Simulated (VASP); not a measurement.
Input of a VASP 6.6.1 run:

File INCAR:

```
SYSTEM = Fe
PREC = Accurate
ENCUT = 600
EDIFF = 1E-6
ISMEAR = -1
SIGMA = 0.27211386245988
LREAL = .FALSE.
LASPH = .TRUE.
NELM = 200
ALGO = Normal
ISIF = 2
LWAVE = .FALSE.
LCHARG = .FALSE.
LNONCOLLINEAR = .TRUE.
MAGMOM = 0 0 2 0.894 0 1.789
LORBIT = 11
LMAXMIX = 4
GGA = CA
NBANDS = 28
GGA_COMPAT = .FALSE.
```

KPOINTS

```
regular mesh
0
G
  2 2 2
  0 0 0
```

POSCAR

```
Fe
1.0
    2.8660000000      0.0000000000      0.0000000000
    0.0000000000      2.8660000000      0.0000000000
    0.0000000000      0.0000000000      2.8660000000
Fe
2
Direct
    0.0000000000      0.0000000000      0.0000000000
    0.5200000000      0.5000000000      0.5000000000
```

Potentials or basis: VASP PAW LDA potentials, release 64 (Fe).

Launch:

```console
$ cat potpaw_LDA.64/Fe/POTCAR > POTCAR
$ mpirun -np 1 vasp_ncl > vasp.out
```

**Question.** Estimate the net moment.

**Answer.** 3.83 μB per cell.

**Question.** What does it give for the largest force?

**Answer.** 0.158 eV/Å.

**Question.** Predict the pressure.

**Answer.** -12.9 GPa.

Forces on the atoms (eV/Å):
```
Fe   0.158  0.000  0.000
Fe  -0.158  0.000  0.000
```

Caveat: the k points lie up to 1.10 Å⁻¹ apart, too coarse for converged energies and pressures of a metal; so wide a smearing shifts energies and pressures.

Run time: the LDA single point behind this (2 atoms in its input) took 29 s of wall time on one MPI rank of Intel Xeon 8481C. The host was shared with other jobs.
